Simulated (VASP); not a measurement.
Si16C (a cell with a defect), 17 atoms in the cell. The cell holds a defect, 17 atoms: a = 7.679 Å, b = 7.679 Å, c = 7.679 Å, α = 60.00°, β = 60.00°, γ = 60.00°. 

```yaml
Program: VASP 6.6.1
Task: single point
Functional: PBEsol
Potentials_or_basis: VASP PAW PBE potentials, release 64 (Si, C)
Cutoff: 520 eV
k_mesh: 2 × 2 × 2
Occupations: fermi-dirac, width 0.05 eV
Spin: collinear spin, zero start
Starting_moments: "[0.0, 0.0, 0.0, 0.0, 0.0, 0.0, 0.0, 0.0, 0.0, 0.0, 0.0, 0.0, 0.0, 0.0, 0.0, 0.0, 0.0] μB"
Dipole_correction: no
Further_INCAR_settings: LREAL = Auto; ALGO = Normal; EDIFF = 1e-07; NBANDS = 52
```

Potentials or basis: VASP PAW PBE potentials, release 64 (Si, C).

The run is started by

```console
$ cat potpaw_PBE.64/Si/POTCAR potpaw_PBE.64/C/POTCAR > POTCAR
$ mpirun -np 1 vasp_std > vasp.out
```

Hardware: 1 thread of Intel(R) Xeon(R) Platinum 8259CL CPU @ 2.50GHz (Skylake/Cascade Lake), with other jobs on the host.

Task: How long does it take, and how much memory?

Result: It took 11 min on 1 thread of Intel(R) Xeon(R) Platinum 8259CL CPU @ 2.50GHz (Skylake/Cascade Lake), with other jobs on the host, peak memory 0.7 GiB. Counts: scf iterations 16, k points 8.
